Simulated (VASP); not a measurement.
# SiC5 (I4/mmm) in VASP: relaxation of cell and atoms with PBE

Aim: the relaxation of cell and atoms of SiC5 with PBE.

Program: VASP 6.6.1. These are calculated values, not measurements. Logs are shortened: lines on timing, memory, paths and dates and some standing lists are left out, and cuts for length are marked.

### Step 1. The cell of the first run

The structure is tetragonal, space group I4/mmm (No. 139). The conventional cell has a = 5.834 Å, b = 5.834 Å, c = 4.949 Å, α = 90.00°, β = 90.00°, γ = 90.00°. Si (site symmetry 4/mmm) has 6 C at 1.77 to 2.47 Å within 2.5 Å. C (site symmetry m2m) has 1 Si at 1.77 Å and 1 C at 2.35 Å within 2.4 Å. C (site symmetry 4/mmm) has 12 C at 2.35 to 3.04 Å and 2 Si at 2.47 Å within 3.1 Å.

The cell was generated, and may not be a known phase.

### Step 2. Relaxation of cell and atoms, PBE

INCAR

```
  ALGO = Normal
  EDIFF = 1E-7
  EDIFFG = -0.08
  ENCUT = 600
  GGA = PE
  GGA_COMPAT = F
  IBRION = 2
  ISIF = 3
  ISMEAR = 0
  LASPH = T
  LCHARG = F
  LREAL = F
  LWAVE = F
  NELM = 120
  NELMIN = 4
  NSW = 36
  PREC = Accurate
  SIGMA = 0.2
```

KPOINTS

```
k-points
0
Gamma
  4 4 4
```

POSCAR

```
SiC5
1.0
   -2.9171542300      2.9171542300      2.4743302900
    2.9171542300     -2.9171542300      2.4743302900
    2.9171542300      2.9171542300     -2.4743302900
Si C
1 5
Direct
    0.5000000000      0.5000000000      0.0000000000
    0.2854120500      0.2854120500      0.5708240900
    0.7145879500      0.7145879500      0.4291759100
    0.7145879500      0.2854120500      0.0000000000
    0.2854120500      0.7145879500      0.0000000000
    0.0000000000      0.0000000000      0.0000000000
```

Potentials or basis: VASP PAW PBE potentials, release 64 (Si, C).

On the command line:

```sh
cat potpaw_PBE.64/Si/POTCAR potpaw_PBE.64/C/POTCAR > POTCAR
mpirun -np 1 vasp_std > vasp.out
```

OUTCAR:

```text
EDIFF = 1E-7
   EDIFFG = -0.08
   ENCUT = 600
   GGA = PE
   IBRION = 2
   ISIF = 3
   ISMEAR = 0
   LASPH = T
   LREAL = F
   NELM = 120
   NELMIN = 4
   NSW = 36
   PREC = Accurate

 ion  position               nearest neighbor table
   1  0.500  0.500  0.000-   4 1.77   5 1.77   2 1.77   3 1.77   6 2.47   6 2.47
   2  0.285  0.285  0.571-   1 1.77
   3  0.715  0.715  0.429-   1 1.77
   4  0.715  0.285  0.000-   1 1.77
   5  0.285  0.715  0.000-   1 1.77
   6  0.000  0.000  0.000-   1 2.47   1 2.47

  LATTYP: Found a body centered tetragonal cell.
 ALAT       =     5.8343084600
 C/A-ratio  =     0.8482000247

  Lattice vectors:

 A1 = (  -2.9171542300,   2.9171542300,   2.4743302900)
 A2 = (   2.9171542300,  -2.9171542300,   2.4743302900)
 A3 = (   2.9171542300,   2.9171542300,  -2.4743302900)

Analysis of symmetry for initial positions (statically):
=====================================================================
 Subroutine PRICEL returns:
 Original cell was already a primitive cell.

 Routine SETGRP: Setting up the symmetry group for a
 body centered tetragonal supercell.

 Subroutine GETGRP returns: Found 16 space group operations
 (whereof 16 operations were pure point group operations)
 out of a pool of 16 trial point group operations.

The static configuration has the point symmetry D_4h.

Analysis of symmetry for dynamics (positions and initial velocities):
=====================================================================
 Subroutine PRICEL returns:
 Original cell was already a primitive cell.

 Routine SETGRP: Setting up the symmetry group for a
 body centered tetragonal supercell.

 Subroutine GETGRP returns: Found 16 space group operations
 (whereof 16 operations were pure point group operations)
 out of a pool of 16 trial point group operations.

The dynamic configuration has the point symmetry D_4h.

 Subroutine INISYM returns: Found 16 space group operations
 (whereof 16 operations are pure point group operations),
 and found     1 'primitive' translations

----------------------------------------------------------------------------------------

                                     Primitive cell

  volume of cell :      84.2241

  direct lattice vectors                    reciprocal lattice vectors
    -2.917154230  2.917154230  2.474330290     0.000000000  0.171399919  0.202074881
     2.917154230 -2.917154230  2.474330290     0.171399919  0.000000000  0.202074881
     2.917154230  2.917154230 -2.474330290     0.171399919  0.171399919  0.000000000

  length of vectors
     4.810601624  4.810601624  4.810601624     0.264975829  0.264975829  0.242396091

  position of ions in fractional coordinates (direct lattice)
     0.500000000  0.500000000  0.000000000
     0.285412050  0.285412050  0.570824090
     0.714587950  0.714587950  0.429175910
     0.714587950  0.285412050  0.000000000
     0.285412050  0.714587950  0.000000000
     0.000000000  0.000000000  0.000000000

  ion indices of the primitive-cell ions
   primitive index   ion index
                 1           1
                 2           2
                 3           3
                 4           4
                 5           5
                 6           6

----------------------------------------------------------------------------------------

 KPOINTS: k-points

Automatic generation of k-mesh.
 Grid dimensions read from file:
 generate k-points for:    4    4    4

 Generating k-lattice:

  Cartesian coordinates                     Fractional coordinates (reciprocal lattice)
     0.000000000  0.042849980  0.050518720     0.250000000  0.000000000 -0.000000000
     0.042849980  0.000000000  0.050518720     0.000000000  0.250000000 -0.000000000
     0.042849980  0.042849980  0.000000000     0.000000000  0.000000000  0.250000000

  Length of vectors
     0.066243957  0.066243957  0.060599023

  Shift w.r.t. Gamma in fractional coordinates (k-lattice)
     0.000000000  0.000000000  0.000000000

 Subroutine IBZKPT returns following result:
 ===========================================

 Found     13 irreducible k-points:

 Following reciprocal coordinates:
            Coordinates               Weight
  0.000000  0.000000  0.000000      1.000000
  0.250000  0.000000 -0.000000      8.000000
  0.500000  0.000000 -0.000000      4.000000
  0.250000  0.250000 -0.000000      8.000000
  0.500000  0.250000 -0.000000     16.000000
 -0.250000  0.250000  0.000000      4.000000
  0.500000  0.500000 -0.000000      2.000000
  0.250000  0.250000  0.250000      2.000000
 -0.250000  0.250000  0.250000      4.000000
  0.500000  0.500000  0.250000      4.000000
 -0.250000  0.500000  0.250000      8.000000
 -0.250000 -0.250000  0.250000      2.000000
  0.500000  0.500000  0.500000      1.000000
   k-points           NKPTS =     13   k-points in BZ     NKDIM =     13   number of bands    NBANDS=     16
   number of dos      NEDOS =    301   number of ions     NIONS =      6
   total plane-waves  NPLWV =  64000
   dimension x,y,z NGX =    40 NGY =   40 NGZ =   40
   dimension x,y,z NGXF=    80 NGYF=   80 NGZF=   80
   ions per type =               1   5
   NGX,Y,Z   is equivalent  to a cutoff of  13.82, 13.82, 13.82 a.u.
   NGXF,Y,Z  is equivalent  to a cutoff of  27.65, 27.65, 27.65 a.u.
 SYSTEM =  unknown system
   PREC   = accura    normal or accurate (medium, high low for compatibility)
   ISTART =      0    job   : 0-new  1-cont  2-samecut
   ICHARG =      2    charge: 1-file 2-atom 10-const
   ISPIN  =      1    spin polarized calculation?
   LNONCOLLINEAR =      F non collinear calculations
   LSORBIT =      F    spin-orbit coupling
   LASPH  =      T    aspherical Exc in radial PAW
   ENCUT  =  600.0 eV  44.10 Ry    6.64 a.u.   9.61  9.61  9.61*2*pi/ulx,y,z
   NELM   =    120;   NELMIN=  4; NELMDL= -5     # of ELM steps
   EDIFF  = 0.1E-06   stopping-criterion for ELM
   LREAL  =      F    real-space projection
   EDIFFG = -.8E-01   stopping-criterion for IOM
   NSW    =     36    number of steps for IOM
   IBRION =      2    ionic relax: 0-MD 1-quasi-New 2-CG
   NFREE  =      1    steps in history (QN), initial steepest desc. (CG)
   ISIF   =      3    stress and relaxation
   ISYM   =      2    0-nonsym 1-usesym 2-fastsym
   POTIM  = 0.5000    time-step for ionic-motion
   TEBEG  =    0.0;   TEEND  =   0.0 temperature during run
   PSTRESS=    0.0 pullay stress
   NELECT =      24.0000    total number of electrons
   NUPDOWN=      -1.0000    fix difference up-down
   EMIN   =  10.00;   EMAX   =-10.00  energy-range for DOS
   EFERMI =   0.00;   METHOD = LEGACY
   ISMEAR =     0;   SIGMA  =   0.20  broadening in eV -4-tet -1-fermi 0-gaus
   EFERMI_NEDOS =   21; number of points for ismear=-14 and -15
   IALGO  =     38    algorithm
   IMIX   =      4    mixing-type and parameters
     AMIX     =   0.40;   BMIX     =  1.00
     AMIX_MAG =   1.60;   BMIX_MAG =  1.00
  volume/ion in A,a.u.               =      14.04        94.73
  Fermi-wavevector in a.u.,A,eV,Ry     =   1.077291  2.035785 15.790326  1.160556
  Thomas-Fermi vector in A             =   2.213199
   LORBIT       =      0    0 simple, 1 ext, 2 COOP (PROOUT), +10 PAW based schemes
   GGA     = PE    functional components
   LHFCALC =     F    Hartree Fock is set to
   AEXX    =    0.0000 exact exchange contribution
   IVDW    =     0    specifies the selected vdW correction
   LEPSILON=     F    determine dielectric tensor
   LRPA    =     F    only Hartree local field effects (RPA)
 conjugate gradient relaxation of ions
 non-spin polarized calculation
 Gauss-broadening in eV      SIGMA  =   0.20
  energy-cutoff  :      600.00
  volume of cell :       84.22
 maximum number of plane-waves:      2828
 NGX is ok and might be reduce to    40

--------------------------------------- Ionic step        1  -------------------------------------------

 number of electron      24.0000000 magnetization

 Free energy of the ion-electron system (eV)
  ---------------------------------------------------
  ext. energy  EPLUGINS =         0.00000000
  ---------------------------------------------------
  free energy    TOTEN  =       -28.40480626 eV

  energy without entropy =      -28.36496266  energy(sigma->0) =      -28.38488446

------------------------ aborting loop because EDIFF is reached ----------------------------------------

  FORCE on cell =-STRESS in cart. coord.  units (eV):
  Direction    XX          YY          ZZ          XY          YZ          ZX
  --------------------------------------------------------------------------------------
  -------------------------------------------------------------------------------------
  Total       -0.1858098     -0.1858098    -13.5318697      0.0000000      0.0000000      0.0000000
  in kB       -3.5346202     -3.5346202   -257.4138707      0.0000000      0.0000000      0.0000000
  external PRESSURE =     -88.1610370 kB  Pullay stress =       0.0000000 kB
[... 25 lines left out ...]
  energy  without entropy=      -28.3649626576  energy(sigma->0) =      -28.38488446

--------------------------------------- Ionic step        2  -------------------------------------------

 number of electron      24.0000000 magnetization

 E-fermi :   3.0939     XC(G=0):  -9.9808

 val. band max:        3.0774316403   @ k =   0.2500   0.2500   0.2500
 cond. band min:       3.0947996672   @ k =   0.2500   0.0000  -0.0000
 fundamental gap:      0.0173680269
 Fermi energy:         3.0939058379

 k-point     1 :       0.0000    0.0000    0.0000
  band No.  band energies     occupation
      1     -11.3520      2.00000
      2      -6.5460      2.00000
      3      -4.9109      2.00000
      4      -4.9109      2.00000
      5      -4.5945      2.00000
      6      -1.8054      2.00000
[... 8 lines left out ...]
     15       4.5582      0.00000
     16       6.7283      0.00000
[... 299 lines left out ...]
  FREE ENERGIE OF THE ION-ELECTRON SYSTEM (eV)
  ---------------------------------------------------
  free  energy   TOTEN  =       -29.8341104698 eV

  energy  without entropy=      -29.7989371130  energy(sigma->0) =      -29.81652379

[... ionic steps 4 to 12 ...]

--------------------------------------- Ionic step       13  -------------------------------------------

 number of electron      24.0000000 magnetization

------------------------ aborting loop because EDIFF is reached ----------------------------------------

  FORCE on cell =-STRESS in cart. coord.  units (eV):
  Direction    XX          YY          ZZ          XY          YZ          ZX
  --------------------------------------------------------------------------------------
  -------------------------------------------------------------------------------------
  Total        0.1360469      0.1360469     -0.8155856      0.0000000      0.0000000     -0.0000000
  in kB        4.3767315      4.3767315    -26.2380042      0.0000000      0.0000000     -0.0000000
  external PRESSURE =      -5.8281804 kB  Pullay stress =       0.0000000 kB
[... 65 lines left out ...]
  energy  without entropy=      -36.0447600093  energy(sigma->0) =      -36.06797215

--------------------------------------- Ionic step       15  -------------------------------------------

 number of electron      24.0000000 magnetization

 Free energy of the ion-electron system (eV)
  ---------------------------------------------------
  ext. energy  EPLUGINS =         0.00000000
  ---------------------------------------------------
  free energy    TOTEN  =       -36.09192053 eV

  energy without entropy =      -36.04398523  energy(sigma->0) =      -36.06795288

 E-fermi :   7.6493     XC(G=0): -11.8300

 val. band max:        7.5689763590   @ k =   0.2500   0.2500  -0.0000
 cond. band min:       7.6823177036   @ k =   0.2500   0.0000  -0.0000
 fundamental gap:      0.1133413446
 Fermi energy:         7.6492927808

 k-point     1 :       0.0000    0.0000    0.0000
  band No.  band energies     occupation
      1     -11.3615      2.00000
      2      -4.4128      2.00000
      3      -2.1514      2.00000
      4      -2.1514      2.00000
      5      -1.2771      2.00000
      6       0.9411      2.00000
[... 8 lines left out ...]
     15      10.7839      0.00000
     16      13.2756      0.00000
[... 259 lines left out ...]
  FREE ENERGIE OF THE ION-ELECTRON SYSTEM (eV)
  ---------------------------------------------------
  free  energy   TOTEN  =       -36.0919205304 eV

  energy  without entropy=      -36.0439852275  energy(sigma->0) =      -36.06795288

 reached required accuracy - stopping structural energy minimisation
```

Run time: 5.6 min. Hardware: 1 thread of Intel Xeon 8481C, shared host; peak memory 0.25 GiB.

What came out:

```
Free energy                           : -36.0919 eV
Relaxed volume                        : 8.28 Å³/atom
Relaxed cell                          : a = 4.130 Å, b = 4.130 Å, c = 4.130 Å, α = 100.90°, β = 100.90°, γ = 128.45°
Space group after relaxing (to 0.1 Å) : I4/mmm (No. 139)
Energy gained by relaxing             : 1281.2 meV/atom
Ionic steps                           : 15
Pressure after relaxing               : -0.3 GPa
Largest force after relaxing          : 0.008 eV/Å
Band gap on the k mesh                : zero (bands 12 and 13 overlap by 2.01 eV)
```

Forces on the atoms (eV/Å):
```
Si   0.000  0.000  0.000
C    0.006  0.006  0.000
C   -0.006 -0.006  0.000
C    0.006 -0.006  0.000
C   -0.006  0.006  0.000
C    0.000  0.000  0.000
```

Step by step:
| step | energy change (eV) | largest force (eV/Å) | pressure (GPa) | volume (Å³) |
| --- | --- | --- | --- | --- |
| 1 | 0.0000 | 3.0324 | -8.82 | 84.22 |
| 2 | -3.0936 | 1.3254 | -23.32 | 74.84 |
| 3 | -1.4293 | 4.4321 | 80.06 | 47.00 |
| 4 | -5.4598 | 0.5954 | -26.68 | 67.25 |
| 5 | -6.6561 | 0.8659 | -6.93 | 57.09 |
| 6 | -6.7466 | 0.6490 | -14.01 | 59.26 |
| 7 | -6.7325 | 0.4458 | -17.38 | 60.36 |
| 8 | -6.6892 | 0.1316 | 26.47 | 46.58 |
| 9 | -7.1654 | 0.2913 | -1.17 | 53.07 |
| 10 | -7.5903 | 0.9217 | 8.65 | 48.00 |
| 11 | -7.6241 | 0.6907 | 5.56 | 48.85 |
| 12 | -7.6591 | 0.1222 | -4.16 | 50.47 |
| 13 | -7.6827 | 0.1801 | -0.58 | 49.80 |
| 14 | -7.6864 | 0.0844 | -0.19 | 49.63 |
| 15 | -7.6871 | 0.0079 | -0.32 | 49.68 |

Final structure:
```
Si C
1.0
    -2.62971    2.62971    1.79590
     2.62971   -2.62971    1.79590
     2.62971    2.62971   -1.79590
Si C
1 5
Direct
  0.50000 0.50000 0.00000
  0.23574 0.23574 0.47148
  0.76426 0.76426 0.52852
  0.76426 0.23574 0.00000
  0.23574 0.76426 0.00000
  0.00000 0.00000 0.00000
```

Caveat: the k points lie up to 0.53 Å⁻¹ apart in the final cell, too coarse for converged energies and pressures of a metal; the volume moved by over 15 % at a fixed basis, so the end points are rough.

The gap in the log of VASP goes by the Fermi energy; the results here count the filled bands.